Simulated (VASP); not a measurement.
# In (Fm-3m) in VASP: further runs, part 2 of 2

VASP 6.6.1. Earlier steps stand in the parts before.

**5. Single point, PBEsol**

This run uses another cell than the first one, of 25.78 Å³/atom, 1.006 times its volume.

Contents of INCAR:

```
PREC = Accurate ; ENCUT = 520
EDIFF = 1E-6 ; ISMEAR = 0
SIGMA = 0.1 ; LREAL = F
LASPH = T ; NELM = 60
ALGO = Normal ; ISIF = 2
LWAVE = F ; LCHARG = T
GGA = PS ; LELF = T
LVHAR = T ; NBANDS = 12
```

Contents of KPOINTS:

```
Automatic mesh
0
Gamma
  8 8 8
```

Contents of POSCAR:

```
In
1.0
    0.0000000000      2.3445574813      2.3445574813
    2.3445574813      0.0000000000      2.3445574813
    2.3445574813      2.3445574813      0.0000000000
In
1
Direct
    0.0000000000      0.0000000000      0.0000000000
```

Potentials or basis: VASP PAW PBE potentials, release 64 (In_d).

On the command line:

```
> cat potpaw_PBE.64/In_d/POTCAR > POTCAR
> mpirun -np 1 vasp_std > vasp.out
```

OUTCAR:

```text
PREC = Accurate
   ENCUT = 520
   EDIFF = 1E-6
   ISMEAR = 0
   LREAL = F
   LASPH = T
   NELM = 60
   ISIF = 2
   GGA = PS

 ion  position               nearest neighbor table
   1  0.000  0.000  0.000-

  LATTYP: Found a face centered cubic cell.
 ALAT       =     4.6891149626

  Lattice vectors:

 A1 = (   0.0000000000,   2.3445574813,   2.3445574813)
 A2 = (   2.3445574813,   0.0000000000,   2.3445574813)
 A3 = (   2.3445574813,   2.3445574813,   0.0000000000)

Analysis of symmetry for initial positions (statically):
=====================================================================
 Subroutine PRICEL returns:
 Original cell was already a primitive cell.

 Routine SETGRP: Setting up the symmetry group for a
 face centered cubic supercell.

 Subroutine GETGRP returns: Found 48 space group operations
[... 9 lines left out ...]

 Routine SETGRP: Setting up the symmetry group for a
 face centered cubic supercell.

 Subroutine GETGRP returns: Found 48 space group operations
[... 11 lines left out ...]
                                     Primitive cell

  volume of cell :      25.7758

  direct lattice vectors                    reciprocal lattice vectors
     0.000000000  2.344557481  2.344557481    -0.213259860  0.213259860  0.213259860
     2.344557481  0.000000000  2.344557481     0.213259860 -0.213259860  0.213259860
     2.344557481  2.344557481  0.000000000     0.213259860  0.213259860 -0.213259860

  length of vectors
     3.315704988  3.315704988  3.315704988     0.369376913  0.369376913  0.369376913

  position of ions in fractional coordinates (direct lattice)
     0.000000000  0.000000000  0.000000000

  ion indices of the primitive-cell ions
   primitive index   ion index
                 1           1

----------------------------------------------------------------------------------------

 KPOINTS: Automatic mesh

Automatic generation of k-mesh.
 Grid dimensions read from file:
 generate k-points for:    8    8    8

 Generating k-lattice:

  Cartesian coordinates                     Fractional coordinates (reciprocal lattice)
    -0.026657482  0.026657482  0.026657482     0.125000000  0.000000000  0.000000000
     0.026657482 -0.026657482  0.026657482     0.000000000  0.125000000  0.000000000
     0.026657482  0.026657482 -0.026657482     0.000000000  0.000000000  0.125000000

  Length of vectors
     0.046172114  0.046172114  0.046172114

  Shift w.r.t. Gamma in fractional coordinates (k-lattice)
     0.000000000  0.000000000  0.000000000

 Subroutine IBZKPT returns following result:
 ===========================================

 Found     29 irreducible k-points:

 Following reciprocal coordinates:
            Coordinates               Weight
  0.000000  0.000000  0.000000      1.000000
  0.125000  0.000000  0.000000      8.000000
  0.250000  0.000000  0.000000      8.000000
  0.375000  0.000000  0.000000      8.000000
  0.500000  0.000000  0.000000      4.000000
  0.125000  0.125000  0.000000      6.000000
[... 16 lines left out ...]
  0.500000  0.250000  0.125000     48.000000
 -0.375000  0.250000  0.125000     24.000000
 [... further k-points ...]
   k-points           NKPTS =     29   k-points in BZ     NKDIM =     29   number of bands    NBANDS=     12
   number of dos      NEDOS =    301   number of ions     NIONS =      1
   total plane-waves  NPLWV =  21952
   dimension x,y,z NGX =    28 NGY =   28 NGZ =   28
   dimension x,y,z NGXF=    56 NGYF=   56 NGZF=   56
   ions per type =               1
   NGX,Y,Z   is equivalent  to a cutoff of  14.04, 14.04, 14.04 a.u.
   NGXF,Y,Z  is equivalent  to a cutoff of  28.08, 28.08, 28.08 a.u.
 SYSTEM =  unknown system
   PREC   = accura    normal or accurate (medium, high low for compatibility)
   ISTART =      0    job   : 0-new  1-cont  2-samecut
   ICHARG =      2    charge: 1-file 2-atom 10-const
   ISPIN  =      1    spin polarized calculation?
   LNONCOLLINEAR =      F non collinear calculations
   LSORBIT =      F    spin-orbit coupling
   LASPH  =      T    aspherical Exc in radial PAW
   ENCUT  =  520.0 eV  38.22 Ry    6.18 a.u.   6.17  6.17  6.17*2*pi/ulx,y,z
   NELM   =     60;   NELMIN=  2; NELMDL= -5     # of ELM steps
   EDIFF  = 0.1E-05   stopping-criterion for ELM
   LREAL  =      F    real-space projection
   EDIFFG = 0.1E-04   stopping-criterion for IOM
   NSW    =      0    number of steps for IOM
   IBRION =     -1    ionic relax: 0-MD 1-quasi-New 2-CG
   NFREE  =      0    steps in history (QN), initial steepest desc. (CG)
   ISIF   =      2    stress and relaxation
   ISYM   =      2    0-nonsym 1-usesym 2-fastsym
   POTIM  = 0.5000    time-step for ionic-motion
   TEBEG  =    0.0;   TEEND  =   0.0 temperature during run
   PSTRESS=    0.0 pullay stress
   NELECT =      13.0000    total number of electrons
   NUPDOWN=      -1.0000    fix difference up-down
   EMIN   =  10.00;   EMAX   =-10.00  energy-range for DOS
   EFERMI =   0.00;   METHOD = LEGACY
   ISMEAR =     0;   SIGMA  =   0.10  broadening in eV -4-tet -1-fermi 0-gaus
   EFERMI_NEDOS =   21; number of points for ismear=-14 and -15
   IALGO  =     38    algorithm
   IMIX   =      4    mixing-type and parameters
     AMIX     =   0.40;   BMIX     =  1.00
     AMIX_MAG =   1.60;   BMIX_MAG =  1.00
  volume/ion in A,a.u.               =      25.78       173.94
  Fermi-wavevector in a.u.,A,eV,Ry     =   1.303122  2.462543 23.104419  1.698127
  Thomas-Fermi vector in A             =   2.434145
   LORBIT       =      0    0 simple, 1 ext, 2 COOP (PROOUT), +10 PAW based schemes
   GGA     = PS    functional components
   LHFCALC =     F    Hartree Fock is set to
   AEXX    =    0.0000 exact exchange contribution
   IVDW    =     0    specifies the selected vdW correction
   LEPSILON=     F    determine dielectric tensor
   LRPA    =     F    only Hartree local field effects (RPA)
 non-spin polarized calculation
 Gauss-broadening in eV      SIGMA  =   0.10
  energy-cutoff  :      520.00
  volume of cell :       25.78
 maximum number of plane-waves:       725
 NGX is ok and might be reduce to    28
   NGX = 13   NGY = 13   NGZ = 13

 number of electron      13.0000003 magnetization

 Free energy of the ion-electron system (eV)
  ---------------------------------------------------
  ext. energy  EPLUGINS =         0.00000000
  ---------------------------------------------------
  free energy    TOTEN  =        -2.96214060 eV

  energy without entropy =       -2.96107396  energy(sigma->0) =       -2.96160728

 E-fermi :   7.6144     XC(G=0): -10.4760

 val. band max:        7.4740848820   @ k =  -0.3750   0.3750   0.0000
 cond. band min:       7.7507573412   @ k =   0.5000   0.2500   0.1250
 fundamental gap:      0.2766724592
 Fermi energy:         7.6144309264

 k-point     1 :       0.0000    0.0000    0.0000
  band No.  band energies     occupation
      1      -7.0319      2.00000
      2      -7.0319      2.00000
      3      -7.0319      2.00000
      4      -6.8509      2.00000
      5      -6.8509      2.00000
      6      -2.1428      2.00000
      7      18.2091      0.00000
      8      18.2091      0.00000
      9      18.2091      0.00000
     10      19.0830      0.00000
     11      21.6403      0.00000
     12      21.6403      0.00000

 k-point     2 :       0.1250    0.0000    0.0000
  band No.  band energies     occupation
      1      -7.0375      2.00000
      2      -7.0070      2.00000
      3      -7.0070      2.00000
      4      -6.8517      2.00000
      5      -6.8517      2.00000
      6      -1.7953      2.00000
      7      14.9531      0.00000
      8      17.6753      0.00000
      9      17.6753      0.00000
     10      18.8728      0.00000
     11      22.6145      0.00000
     12      22.6152      0.00000
[... 301 lines left out ...]
 k-point    23 :       0.5000    0.2500    0.1250
  band No.  band energies     occupation
      1      -7.0679      2.00000
      2      -7.0191      2.00000
      3      -6.9053      2.00000
      4      -6.8075      2.00000
      5      -6.7200      2.00000
      6       1.9836      2.00000
      7       7.7508      0.05386
      8      11.2504      0.00000
      9      13.4216      0.00000
     10      18.4836      0.00000
     11      20.9426      0.00000
     12      22.6844      0.00000

 k-point    24 :      -0.3750    0.2500    0.1250
  band No.  band energies     occupation
      1      -7.0506      2.00000
      2      -7.0383      2.00000
      3      -6.8863      2.00000
      4      -6.8203      2.00000
      5      -6.6971      2.00000
      6       3.9681      2.00000
      7       5.1185      2.00000
      8      11.3770      0.00000
      9      12.6052      0.00000
     10      18.3611      0.00000
     11      20.8345      0.00000
     12      25.9909      0.00000

 [... further k-points ...]
[... 5 lines left out ...]
  --------------------------------------------------------------------------------------
  -------------------------------------------------------------------------------------
  Total       -0.0410022     -0.0410022     -0.0410022     -0.0000000     -0.0000000     -0.0000000
  in kB       -2.5486208     -2.5486208     -2.5486208     -0.0000000     -0.0000000     -0.0000000
  external PRESSURE =      -2.5486208 kB  Pullay stress =       0.0000000 kB

 VOLUME and BASIS-vectors are now :
 -----------------------------------------------------------------------------
  energy-cutoff  :      520.00
  volume of cell :       25.78
      direct lattice vectors                 reciprocal lattice vectors
     0.000000000  2.344557481  2.344557481    -0.213259860  0.213259860  0.213259860
     2.344557481  0.000000000  2.344557481     0.213259860 -0.213259860  0.213259860
     2.344557481  2.344557481  0.000000000     0.213259860  0.213259860 -0.213259860

 POSITION                                       TOTAL-FORCE (eV/Angst)
 -----------------------------------------------------------------------------------
      0.00000      0.00000      0.00000        -0.000000      0.000000      0.000000
 -----------------------------------------------------------------------------------
    total drift:                               -0.000000     -0.000000     -0.000000

  FREE ENERGIE OF THE ION-ELECTRON SYSTEM (eV)
  ---------------------------------------------------
  free  energy   TOTEN  =        -2.9621405972 eV

  energy  without entropy=       -2.9610739587  energy(sigma->0) =       -2.96160728
```

It took 5.5 s on 1 thread of Intel Xeon 6975P-C (Granite Rapids), shared host; peak memory 0.15 GiB.

What came out:

- Free energy: -2.9621 eV
- Pressure: -0.3 GPa

Levels at points of the mesh, in eV from the Fermi level:
```csv
k point,band 4,band 5,band 6,band 7,band 8,band 9
"(0.00, 0.00, 0.00)",-14.47,-14.47,-9.76,10.59,10.59,10.59
"(0.50, 0.00, 0.00)",-14.30,-14.30,-4.43,-3.55,8.41,8.41
"(0.50, 0.50, 0.00)",-14.26,-14.26,-2.37,-2.17,3.96,3.96
```

Caveat: the PAW data sets were made with another functional, which shifts forces and pressure a little; spin-orbit coupling is left out, which moves the levels of the heavy elements.

**6. Relaxation of cell and atoms, PBEsol**

This run uses another cell than the first one, of 22.35 Å³/atom, 0.872 times its volume.

Contents of INCAR:

```
ALGO = Normal ; EDIFF = 1E-6
EDIFFG = -0.05 ; ENCUT = 600
GGA = PS ; IBRION = 2
ISIF = 3 ; ISMEAR = 0
LASPH = T ; LCHARG = F
LREAL = F ; LWAVE = F
NELM = 60 ; NSW = 80
PREC = Accurate ; SIGMA = 0.1
```

Contents of KPOINTS:

```
k-points
0
Gamma
  8 8 8
```

Contents of POSCAR:

```
In
1.0
    0.0000000000      2.2355732837      2.2355732837
    2.2355732837      0.0000000000      2.2355732837
    2.2355732837      2.2355732837      0.0000000000
In
1
Direct
    0.0000000000      0.0000000000      0.0000000000
```

Potentials or basis: VASP PAW PBE potentials, release 64 (In_d).

On the command line:

```
> cat potpaw_PBE.64/In_d/POTCAR > POTCAR
> mpirun -np 1 vasp_std > vasp.out
```

It took 13 s on 1 thread of Intel Xeon 6975P-C (Granite Rapids), shared host; peak memory 0.16 GiB.

The run converged. Its results:

| Quantity | Value |
| --- | --- |
| Free energy | -2.9614 eV |
| Relaxed volume | 25.61 Å³/atom |
| Relaxed cell | a = 3.309 Å, b = 3.309 Å, c = 3.309 Å, α = 60.00°, β = 60.00°, γ = 60.00° |
| Space group after relaxing (to 0.05 Å) | Fm-3m (No. 225) |
| Energy gained by relaxing | 79.4 meV/atom |
| Ionic steps | 3 |
| Pressure after relaxing | 0.1 GPa |

The path:
| step | energy change (eV) | largest force (eV/Å) | pressure (GPa) | volume (Å³) |
| --- | --- | --- | --- | --- |
| 1 | 0.0000 | 0.0000 | 8.86 | 22.35 |
| 2 | -0.0747 | 0.0000 | -1.47 | 26.59 |
| 3 | -0.0794 | 0.0000 | 0.05 | 25.61 |

Final structure:
```cif
data_structure
_symmetry_space_group_name_H-M 'P 1'
_symmetry_Int_Tables_number 1
_cell_length_a 3.3087
_cell_length_b 3.3087
_cell_length_c 3.3087
_cell_angle_alpha 60.000
_cell_angle_beta 60.000
_cell_angle_gamma 60.000
_cell_volume 25.61
loop_
_atom_site_label
_atom_site_type_symbol
_atom_site_fract_x
_atom_site_fract_y
_atom_site_fract_z
_atom_site_occupancy
In1 In 0.00000 0.00000 0.00000 1
```

Levels at points of the mesh, in eV from the Fermi level:
| k point | band 4 | band 5 | band 6 | band 7 | band 8 | band 9 |
| --- | --- | --- | --- | --- | --- | --- |
| (0.00, 0.00, 0.00) | -14.47 | -14.47 | -9.80 | 10.65 | 10.65 | 10.65 |
| (0.50, 0.00, 0.00) | -14.31 | -14.31 | -4.44 | -3.58 | 8.45 | 8.45 |
| (0.50, 0.50, 0.00) | -14.26 | -14.26 | -2.39 | -2.16 | 3.97 | 3.97 |

Caveat: the PAW data sets were made with another functional, which shifts forces and pressure a little; spin-orbit coupling is left out, which moves the levels of the heavy elements.

**7. Single point, PBEsol**

Contents of INCAR:

```
PREC = Accurate
ENCUT = 520
EDIFF = 1E-6
ISMEAR = 0
SIGMA = 0.1
LREAL = F
LASPH = T
NELM = 100
ALGO = Normal
ISIF = 2
LWAVE = F
LCHARG = F
GGA = PS
NBANDS = 12
```

Contents of KPOINTS:

```
regular mesh
0
Gamma
  16 16 16
```

Contents of POSCAR:

```
In
1.0
    0.0000000000      2.3397227766      2.3397227766
    2.3397227766      0.0000000000      2.3397227766
    2.3397227766      2.3397227766      0.0000000000
In
1
Direct
    0.0000000000      0.0000000000      0.0000000000
```

On the command line:

```
> cat potpaw_PBE.64/In_d/POTCAR > POTCAR
> mpirun -np 1 vasp_std > vasp.out
```

Run time: 17 s. Hardware: 1 thread of Intel Xeon 6975P-C (Granite Rapids), shared host; peak memory 0.18 GiB.

It converged, with:

```yaml
Free_energy: -2.9836 eV
Pressure: 0.0 GPa
```

Levels at points of the mesh, in eV from the Fermi level:
```csv
k point,band 2,band 3,band 4,band 5,band 6,band 7,band 8,band 9,band 10,band 11
"(0.00, 0.00, 0.00)",-14.57,-14.57,-14.39,-14.39,-9.72,10.73,10.73,10.73,11.56,14.16
"(0.50, 0.00, 0.00)",-14.56,-14.56,-14.22,-14.22,-4.36,-3.50,8.53,8.53,10.87,12.70
"(0.50, 0.50, 0.00)",-14.71,-14.24,-14.18,-14.18,-2.31,-2.07,4.05,4.05,7.47,7.67
```

Caveat: the PAW data sets were made with another functional, which shifts forces and pressure a little; spin-orbit coupling is left out, which moves the levels of the heavy elements.

**8. Summary**

| task | cell | k mesh | cutoff (eV) | gap on the mesh (eV) | pressure (GPa) | relaxed volume (Å³/atom) |
| --- | --- | --- | --- | --- | --- | --- |
| single point | a = 3.309 Å, angles 60.0°, 1 atom | 16 × 16 × 16 | 520 | none | 0.0 | - |
| relaxation of cell and atoms | relaxed from a = 3.316 Å, angles 60.0°, 1 atom | 16 × 16 × 16 | 600 | none | 0.0 | 25.62 |
| single point | a = 3.162 Å, angles 60.0°, 1 atom | 8 × 8 × 8 | 520 | none | 8.8 | - |
| single point | a = 3.316 Å, angles 60.0°, 1 atom | 8 × 8 × 8 | 520 | none | -0.3 | - |
| relaxation of cell and atoms | relaxed from a = 3.162 Å, angles 60.0°, 1 atom | 8 × 8 × 8 | 600 | none | 0.1 | 25.61 |

Alike in all rows: level PBEsol; potentials or basis VASP PAW PBE potentials, release 64 (In_d); no spin polarisation; smearing gaussian 0.1 eV.

Caveats: the PAW data sets were made with another functional, which shifts forces and pressure a little; spin-orbit coupling is left out, which moves the levels of the heavy elements.

Total energies depend on the potentials used, so only differences within one code and one set of settings carry meaning.
